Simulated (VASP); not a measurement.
# LiLaCdAs2 (P4/mmm) in VASP: notebook

The runs below take LiLaCdAs2 through single point, with PBE.

Program: VASP 6.6.1. These are calculated values, not measurements. Logs are shortened: lines on timing, memory, paths and dates and some standing lists are left out, and cuts for length are marked.

## (1) The cell of the first run

Symmetry: P4/mmm, No. 123, tetragonal system. Conventional cell: a = 4.116 Å, b = 4.116 Å, c = 6.795 Å, α = 90.00°, β = 90.00°, γ = 90.00°. Within 3.0 Å of Li (site symmetry 4/mmm) lie 2 As at 2.15 Å and 4 La at 2.91 Å. Within 3.8 Å of La (site symmetry 4/mmm) lie 4 Li at 2.91 Å and 2 Cd at 3.40 Å and 8 As at 3.62 Å. Within 4.2 Å of Cd (site symmetry 4/mmm) lie 8 As at 3.17 Å and 2 La at 3.40 Å and 4 Cd at 4.12 Å. As (site symmetry 4mm) has 1 Li at 2.15 Å and 1 As at 2.50 Å within 2.8 Å.

The cell was generated, and may not be a known phase.

## (2) Single point, PBE

The input, INCAR:

```
SYSTEM = LiLaCdAs2
PREC = Accurate
ENCUT = 750
EDIFF = 1E-6
ISMEAR = 0
SIGMA = 0.2
LREAL = .FALSE.
LASPH = .TRUE.
NELM = 200
ALGO = Normal
ISIF = 2
LWAVE = .FALSE.
LCHARG = .FALSE.
GGA = PE
NBANDS = 26
GGA_COMPAT = .FALSE.
LMAXMIX = 6
```

The input, KPOINTS:

```
Automatic mesh
0
G
  4 4 2
  0 0 0
```

The input, POSCAR:

```
LiLaCdAs2
1.0
    4.1157559541      0.0000000000      0.0000000000
    0.0000000000      4.1157559541      0.0000000000
    0.0000000000      0.0000000000      6.7954445293
Li La Cd As
1 1 1 2
Direct
    0.5000000000      0.5000000000      0.5000000000
    0.0000000000      0.0000000000      0.5000000000
    0.0000000000      0.0000000000      0.0000000000
    0.5000000000      0.5000000000      0.8158098339
    0.5000000000      0.5000000000      0.1841901661
```

Potentials or basis: VASP PAW PBE potentials, release 64 (Li_sv, La, Cd, As).

Launch:

```bash
> cat potpaw_PBE.64/Li_sv/POTCAR potpaw_PBE.64/La/POTCAR potpaw_PBE.64/Cd/POTCAR potpaw_PBE.64/As/POTCAR > POTCAR
> mpirun -np 1 vasp_std > vasp.out
```

OUTCAR:

```text
SYSTEM = LiLaCdAs2
   PREC = Accurate
   ENCUT = 750
   EDIFF = 1E-6
   ISMEAR = 0
   LREAL = .FALSE.
   LASPH = .TRUE.
   NELM = 200
   ISIF = 2
   GGA = PE

 ion  position               nearest neighbor table
   1  0.500  0.500  0.500-   4 2.15   5 2.15   2 2.91   2 2.91   2 2.91   2 2.91
   2  0.000  0.000  0.500-   1 2.91   1 2.91   1 2.91   1 2.91   3 3.40   3 3.40
   3  0.000  0.000  0.000-   4 3.17   5 3.17   4 3.17   5 3.17   4 3.17   5 3.17   4 3.17   5 3.17
                             2 3.40   2 3.40
   4  0.500  0.500  0.816-   1 2.15   5 2.50   3 3.17   3 3.17   3 3.17   3 3.17
   5  0.500  0.500  0.184-   1 2.15   4 2.50   3 3.17   3 3.17   3 3.17   3 3.17

  LATTYP: Found a simple tetragonal cell.
 ALAT       =     4.1157559541
 C/A-ratio  =     1.6510805318

  Lattice vectors:

 A1 = (   4.1157559541,   0.0000000000,   0.0000000000)
 A2 = (   0.0000000000,   4.1157559541,   0.0000000000)
 A3 = (   0.0000000000,   0.0000000000,   6.7954445293)

Analysis of symmetry for initial positions (statically):
=====================================================================
 Subroutine PRICEL returns:
 Original cell was already a primitive cell.

 Routine SETGRP: Setting up the symmetry group for a
 simple tetragonal supercell.

 Subroutine GETGRP returns: Found 16 space group operations
 (whereof 16 operations were pure point group operations)
 out of a pool of 16 trial point group operations.

The static configuration has the point symmetry D_4h.

Analysis of symmetry for dynamics (positions and initial velocities):
=====================================================================
 Subroutine PRICEL returns:
 Original cell was already a primitive cell.

 Routine SETGRP: Setting up the symmetry group for a
 simple tetragonal supercell.

 Subroutine GETGRP returns: Found 16 space group operations
 (whereof 16 operations were pure point group operations)
 out of a pool of 16 trial point group operations.

The dynamic configuration has the point symmetry D_4h.

 Subroutine INISYM returns: Found 16 space group operations
 (whereof 16 operations are pure point group operations),
 and found     1 'primitive' translations

----------------------------------------------------------------------------------------

                                     Primitive cell

  volume of cell :     115.1111

  direct lattice vectors                    reciprocal lattice vectors
     4.115755954  0.000000000  0.000000000     0.242968731  0.000000000  0.000000000
     0.000000000  4.115755954  0.000000000     0.000000000  0.242968731  0.000000000
     0.000000000  0.000000000  6.795444529     0.000000000  0.000000000  0.147157408

  length of vectors
     4.115755954  4.115755954  6.795444529     0.242968731  0.242968731  0.147157408

  position of ions in fractional coordinates (direct lattice)
     0.500000000  0.500000000  0.500000000
     0.000000000  0.000000000  0.500000000
     0.000000000  0.000000000  0.000000000
     0.500000000  0.500000000  0.815809834
     0.500000000  0.500000000  0.184190166

  ion indices of the primitive-cell ions
   primitive index   ion index
                 1           1
                 2           2
                 3           3
                 4           4
                 5           5

----------------------------------------------------------------------------------------

 KPOINTS: Automatic mesh

Automatic generation of k-mesh.
 Grid dimensions read from file:
 generate k-points for:    4    4    2

 Generating k-lattice:

  Cartesian coordinates                     Fractional coordinates (reciprocal lattice)
     0.060742183  0.000000000  0.000000000     0.250000000  0.000000000  0.000000000
     0.000000000  0.060742183  0.000000000     0.000000000  0.250000000  0.000000000
     0.000000000  0.000000000  0.073578704     0.000000000  0.000000000  0.500000000

  Length of vectors
     0.060742183  0.060742183  0.073578704

  Shift w.r.t. Gamma in fractional coordinates (k-lattice)
     0.000000000  0.000000000  0.000000000

 Subroutine IBZKPT returns following result:
 ===========================================

 Found     12 irreducible k-points:

 Following reciprocal coordinates:
            Coordinates               Weight
  0.000000  0.000000  0.000000      1.000000
  0.250000  0.000000  0.000000      4.000000
  0.500000  0.000000  0.000000      2.000000
  0.250000  0.250000  0.000000      4.000000
  0.500000  0.250000  0.000000      4.000000
  0.500000  0.500000  0.000000      1.000000
  0.000000  0.000000  0.500000      1.000000
  0.250000  0.000000  0.500000      4.000000
  0.500000  0.000000  0.500000      2.000000
  0.250000  0.250000  0.500000      4.000000
  0.500000  0.250000  0.500000      4.000000
  0.500000  0.500000  0.500000      1.000000
   k-points           NKPTS =     12   k-points in BZ     NKDIM =     12   number of bands    NBANDS=     26
   number of dos      NEDOS =    301   number of ions     NIONS =      5
   total plane-waves  NPLWV = 102400
   dimension x,y,z NGX =    40 NGY =   40 NGZ =   64
   dimension x,y,z NGXF=    80 NGYF=   80 NGZF=  128
   ions per type =               1   1   1   2
   NGX,Y,Z   is equivalent  to a cutoff of  16.16, 16.16, 15.66 a.u.
   NGXF,Y,Z  is equivalent  to a cutoff of  32.31, 32.31, 31.31 a.u.
 SYSTEM =  LiLaCdAs2
   PREC   = accura    normal or accurate (medium, high low for compatibility)
   ISTART =      0    job   : 0-new  1-cont  2-samecut
   ICHARG =      2    charge: 1-file 2-atom 10-const
   ISPIN  =      1    spin polarized calculation?
   LNONCOLLINEAR =      F non collinear calculations
   LSORBIT =      F    spin-orbit coupling
   LASPH  =      T    aspherical Exc in radial PAW
   ENCUT  =  750.0 eV  55.12 Ry    7.42 a.u.   9.19  9.19 15.17*2*pi/ulx,y,z
   NELM   =    200;   NELMIN=  2; NELMDL= -5     # of ELM steps
   EDIFF  = 0.1E-05   stopping-criterion for ELM
   LREAL  =      F    real-space projection
   EDIFFG = 0.1E-04   stopping-criterion for IOM
   NSW    =      0    number of steps for IOM
   IBRION =     -1    ionic relax: 0-MD 1-quasi-New 2-CG
   NFREE  =      0    steps in history (QN), initial steepest desc. (CG)
   ISIF   =      2    stress and relaxation
   ISYM   =      2    0-nonsym 1-usesym 2-fastsym
   POTIM  = 0.5000    time-step for ionic-motion
   TEBEG  =    0.0;   TEEND  =   0.0 temperature during run
   PSTRESS=    0.0 pullay stress
   NELECT =      36.0000    total number of electrons
   NUPDOWN=      -1.0000    fix difference up-down
   EMIN   =  10.00;   EMAX   =-10.00  energy-range for DOS
   EFERMI =   0.00;   METHOD = LEGACY
   ISMEAR =     0;   SIGMA  =   0.20  broadening in eV -4-tet -1-fermi 0-gaus
   EFERMI_NEDOS =   21; number of points for ismear=-14 and -15
   IALGO  =     38    algorithm
   IMIX   =      4    mixing-type and parameters
     AMIX     =   0.40;   BMIX     =  1.00
     AMIX_MAG =   1.60;   BMIX_MAG =  1.00
  volume/ion in A,a.u.               =      23.02       155.36
  Fermi-wavevector in a.u.,A,eV,Ry     =   1.111228  2.099917 16.800860  1.234828
  Thomas-Fermi vector in A             =   2.247789
   LORBIT       =      0    0 simple, 1 ext, 2 COOP (PROOUT), +10 PAW based schemes
   GGA     = PE    functional components
   LHFCALC =     F    Hartree Fock is set to
   AEXX    =    0.0000 exact exchange contribution
   IVDW    =     0    specifies the selected vdW correction
   LEPSILON=     F    determine dielectric tensor
   LRPA    =     F    only Hartree local field effects (RPA)
 non-spin polarized calculation
 Gauss-broadening in eV      SIGMA  =   0.20
  energy-cutoff  :      750.00
  volume of cell :      115.11
 maximum number of plane-waves:      5392
 NGX is ok and might be reduce to    40

 number of electron      35.9999998 magnetization

 Free energy of the ion-electron system (eV)
  ---------------------------------------------------
  ext. energy  EPLUGINS =         0.00000000
  ---------------------------------------------------
  free energy    TOTEN  =       -17.14915444 eV

  energy without entropy =      -17.11002952  energy(sigma->0) =      -17.12959198

 E-fermi :   5.1885     XC(G=0):  -9.8215

 val. band max:        5.0744862348   @ k =   0.0000   0.0000   0.5000
 cond. band min:       5.2234541713   @ k =   0.2500   0.0000   0.0000
 fundamental gap:      0.1489679365
 Fermi energy:         5.1884994916

 k-point     1 :       0.0000    0.0000    0.0000
  band No.  band energies     occupation
      1     -41.1851      2.00000
      2     -28.0008      2.00000
      3     -11.7214      2.00000
      4     -11.5681      2.00000
      5     -11.5681      2.00000
      6      -7.1646      2.00000
[... 18 lines left out ...]
     25       6.7586      0.00000
     26       6.8726      0.00000

 k-point     2 :       0.2500    0.0000    0.0000
  band No.  band energies     occupation
      1     -41.1850      2.00000
      2     -27.9910      2.00000
      3     -11.7496      2.00000
      4     -11.6896      2.00000
      5     -11.5460      2.00000
      6      -6.9181      2.00000
[... 18 lines left out ...]
     25       6.8399      0.00000
     26       6.8804      0.00000

 k-point     3 :       0.5000    0.0000    0.0000
  band No.  band energies     occupation
      1     -41.1848      2.00000
      2     -27.9811      2.00000
      3     -11.9210      2.00000
      4     -11.6573      2.00000
      5     -11.5238      2.00000
      6      -6.6350      2.00000
[... 224 lines left out ...]
 k-point    11 :       0.5000    0.2500    0.5000
  band No.  band energies     occupation
      1     -41.1846      2.00000
      2     -27.9700      2.00000
      3     -11.8981      2.00000
      4     -11.7052      2.00000
      5     -11.6497      2.00000
      6      -6.6874      2.00000
[... 18 lines left out ...]
     25       6.7926      0.00000
     26       6.8665      0.00000

 k-point    12 :       0.5000    0.5000    0.5000
  band No.  band energies     occupation
      1     -41.1845      2.00000
      2     -27.9590      2.00000
      3     -11.8776      2.00000
      4     -11.8776      2.00000
      5     -11.6279      2.00000
      6      -6.6237      2.00000
[... 18 lines left out ...]
     25       6.8608      0.00000
     26       6.8702      0.00000

------------------------ aborting loop because EDIFF is reached ----------------------------------------

  FORCE on cell =-STRESS in cart. coord.  units (eV):
  Direction    XX          YY          ZZ          XY          YZ          ZX
  --------------------------------------------------------------------------------------
  -------------------------------------------------------------------------------------
  Total        0.4041229      0.4041229      0.4097473      0.0000000      0.0000000     -0.0000000
  in kB        5.6247988      5.6247988      5.7030820      0.0000000      0.0000000     -0.0000000
  external PRESSURE =       5.6508932 kB  Pullay stress =       0.0000000 kB

 VOLUME and BASIS-vectors are now :
 -----------------------------------------------------------------------------
  energy-cutoff  :      750.00
  volume of cell :      115.11
      direct lattice vectors                 reciprocal lattice vectors
     4.115755954  0.000000000  0.000000000     0.242968731  0.000000000  0.000000000
     0.000000000  4.115755954  0.000000000     0.000000000  0.242968731  0.000000000
     0.000000000  0.000000000  6.795444529     0.000000000  0.000000000  0.147157408

 POSITION                                       TOTAL-FORCE (eV/Angst)
 -----------------------------------------------------------------------------------
      2.05788      2.05788      3.39772         0.000000      0.000000      0.000000
      0.00000      0.00000      3.39772         0.000000      0.000000      0.000000
      0.00000      0.00000      0.00000         0.000000      0.000000      0.000000
      2.05788      2.05788      5.54379         0.000000     -0.000000     -0.008448
      2.05788      2.05788      1.25165         0.000000      0.000000      0.008448
 -----------------------------------------------------------------------------------
    total drift:                                0.000000      0.000000      0.000000

  FREE ENERGIE OF THE ION-ELECTRON SYSTEM (eV)
  ---------------------------------------------------
  free  energy   TOTEN  =       -17.1491544375 eV

  energy  without entropy=      -17.1100295219  energy(sigma->0) =      -17.12959198
```

Run time: 70 s. Hardware: 1 thread of Intel Xeon 8481C, shared host; peak memory 0.37 GiB.

What came out:

* Free energy: -17.1492 eV
* Pressure: 0.6 GPa
* Largest force: 0.008 eV/Å
* Band gap on the k mesh: zero (bands 18 and 19 overlap by 0.93 eV)

Forces on the atoms (eV/Å):
```
Li   0.000  0.000  0.000
La   0.000  0.000  0.000
Cd   0.000  0.000  0.000
As   0.000  0.000 -0.008
As   0.000  0.000  0.008
```

Levels at points of the mesh, in eV from the Fermi level:
| k point | band 14 | band 15 | band 16 | band 17 | band 18 | band 19 | band 20 | band 21 | band 22 | band 23 |
| --- | --- | --- | --- | --- | --- | --- | --- | --- | --- | --- |
| (0.00, 0.00, 0.00) | -1.98 | -1.98 | -1.90 | -0.49 | -0.18 | -0.18 | 0.59 | 1.06 | 1.27 | 1.27 |
| (0.50, 0.00, 0.00) | -3.68 | -2.13 | -1.66 | -1.48 | 0.29 | 0.62 | 1.28 | 1.38 | 1.39 | 1.50 |
| (0.50, 0.50, 0.00) | -3.96 | -3.91 | -2.50 | -2.08 | -2.08 | 1.10 | 1.28 | 1.28 | 1.44 | 1.56 |
| (0.00, 0.00, 0.50) | -2.08 | -2.08 | -1.58 | -1.29 | -0.48 | -0.11 | -0.11 | 0.81 | 1.35 | 1.43 |
| (0.50, 0.00, 0.50) | -4.09 | -3.48 | -1.09 | -0.94 | -0.46 | 0.76 | 1.09 | 1.35 | 1.44 | 1.59 |
| (0.50, 0.50, 0.50) | -4.20 | -3.51 | -1.89 | -1.55 | -1.55 | -0.63 | 0.19 | 1.35 | 1.35 | 1.57 |

Caveat: the k points lie up to 0.46 Å⁻¹ apart, too coarse for converged energies and pressures of a metal; spin-orbit coupling is left out, which moves the levels of the heavy elements.

## (3) Single point, PBE

This run uses another cell than the first one, of 35.13 Å³/atom.

The input, INCAR:

```
SYSTEM = LiLaCdAs2
ALGO = Normal
EDIFF = 1E-6
ENCUT = 750
GGA = PE
GGA_COMPAT = .False.
ISIF = 2
ISMEAR = 0
LASPH = .True.
LCHARG = .False.
LMAXMIX = 6
LREAL = .False.
LWAVE = .False.
NBANDS = 26
NELM = 200
PREC = Accurate
SIGMA = 0.2
```

The input, KPOINTS:

```
k-points
0
Gamma
  3 3 4
  0 0 0
```

The input, POSCAR:

```
LiLaCdAs2
1.0
    5.6518463088      0.0000000000      0.0000000000
    0.0000000000      5.6518463088      0.0000000000
    0.0000000000      0.0000000000      5.4994181013
Li La Cd As
1 1 1 2
Direct
    0.0000000000      0.0000000000      0.5000000000
    0.5000000000      0.5000000000      0.5000000000
    0.0000000000      0.0000000000      0.0000000000
    0.0000000000      0.5000000000      0.5000000000
    0.5000000000      0.0000000000      0.5000000000
```

Potentials or basis: VASP PAW PBE potentials, release 64 (Li_sv, La, Cd, As).

Launch:

```bash
> cat potpaw_PBE.64/Li_sv/POTCAR potpaw_PBE.64/La/POTCAR potpaw_PBE.64/Cd/POTCAR potpaw_PBE.64/As/POTCAR > POTCAR
> mpirun -np 1 vasp_std > vasp.out
```

Run time: 91 s. Hardware: 1 thread of Intel Xeon (Emerald Rapids), shared host; peak memory 0.42 GiB.

Results (log left out):

```yaml
Free_energy: -17.3416 eV
Pressure: 0.0 GPa
Band_gap_on_the_k_mesh: zero (bands 18 and 19 overlap by 0.33 eV)
```

Stress tensor (GPa, compression positive):
```
-0.04  0.00  0.00
 0.00 -0.04  0.00
 0.00  0.00  0.24
```

Levels at points of the mesh, in eV from the Fermi level:
| k point | band 15 | band 16 | band 17 | band 18 | band 19 | band 20 |
| --- | --- | --- | --- | --- | --- | --- |
| (0.00, 0.00, 0.00) | -1.69 | -1.29 | -0.08 | 0.25 | 0.25 | 1.42 |
| (0.00, 0.00, 0.50) | -1.46 | -0.39 | 0.27 | 0.27 | 0.79 | 1.23 |

Caveat: the k points lie up to 0.37 Å⁻¹ apart; semilocal functionals underestimate gaps, and a narrow one can read as zero; spin-orbit coupling is left out, which moves the levels of the heavy elements.

## (4) Single point, PBE

This run uses another cell than the first one, of 22.69 Å³/atom.

The input, INCAR:

```
PREC = Accurate
ENCUT = 750
EDIFF = 1E-6
ISMEAR = 0
SIGMA = 0.2
LREAL = F
LASPH = T
NELM = 200
ALGO = Normal
ISIF = 2
LWAVE = F
LCHARG = F
GGA = PE
NBANDS = 26
GGA_COMPAT = F
LMAXMIX = 6
```

The input, KPOINTS:

```
Automatic mesh
0
Gamma
  4 4 3
```

The input, POSCAR:

```
LiLaCdAs2
1.0
    4.7419984403      0.0000000000      0.0000000000
    0.0000000000      4.7419984403      0.0000000000
    0.0000000000      0.0000000000      5.0442586036
Li La Cd As
1 1 1 2
Direct
    0.5000000000      0.5000000000      0.5000000000
    0.5000000000      0.5000000000      0.0000000000
    0.0000000000      0.0000000000      0.0000000000
    0.5000000000      0.0000000000      0.5000000000
    0.0000000000      0.5000000000      0.5000000000
```

Launch:

```bash
> cat potpaw_PBE.64/Li_sv/POTCAR potpaw_PBE.64/La/POTCAR potpaw_PBE.64/Cd/POTCAR potpaw_PBE.64/As/POTCAR > POTCAR
> mpirun -np 1 vasp_std > vasp.out
```

It took 2.9 min on 1 thread of Intel Xeon 8481C, shared host; peak memory 0.34 GiB.

The run converged. Its results:

```
Free energy            : -17.6956 eV
Pressure               : -0.1 GPa
Band gap on the k mesh : zero (bands 18 and 19 overlap by 1.58 eV)
```

Stress tensor (GPa, compression positive):
```
-0.18  0.00  0.00
 0.00 -0.18  0.00
 0.00  0.00  0.19
```

Levels at points of the mesh, in eV from the Fermi level:
| k point | band 14 | band 15 | band 16 | band 17 | band 18 | band 19 | band 20 | band 21 | band 22 | band 23 |
| --- | --- | --- | --- | --- | --- | --- | --- | --- | --- | --- |
| (0.00, 0.00, 0.00) | -3.24 | -3.04 | -2.39 | -0.30 | 0.65 | 0.65 | 1.24 | 1.43 | 1.43 | 1.63 |
| (0.50, 0.00, 0.00) | -2.56 | -2.31 | -1.98 | -1.66 | -1.03 | -0.27 | 0.44 | 1.53 | 1.64 | 1.76 |
| (0.50, 0.50, 0.00) | -4.24 | -1.97 | -1.97 | -0.12 | 1.25 | 1.25 | 1.25 | 1.38 | 1.64 | 1.78 |

Caveat: the k points lie up to 0.42 Å⁻¹ apart, too coarse for converged energies and pressures of a metal; spin-orbit coupling is left out, which moves the levels of the heavy elements.

## (5) Overview

```tsv
cell	k mesh	gap on the mesh (eV)	pressure (GPa)
a = 4.116, b = 4.116, c = 6.795 Å, 5 atoms, atomic positions A	4 × 4 × 2	none	0.6
a = 5.652, b = 5.652, c = 5.499 Å, 5 atoms, atomic positions B	3 × 3 × 4	none	0.0
a = 4.742, b = 4.742, c = 5.044 Å, 5 atoms, atomic positions C	4 × 4 × 3	none	-0.1
```

Alike in all rows: task single point; level PBE; potentials or basis VASP PAW PBE potentials, release 64 (Li_sv, La, Cd, As); no spin polarisation; cutoff (eV) 750; smearing gaussian 0.2 eV.

Caveats: all runs use coarse meshes; spin-orbit coupling is left out, which moves the levels of the heavy elements; semilocal functionals underestimate gaps, and a narrow one can read as zero (at least some runs).

Total energies depend on the potentials used, so only differences within one code and one set of settings carry meaning.

The gap in the log of VASP goes by the Fermi energy; the results here count the filled bands.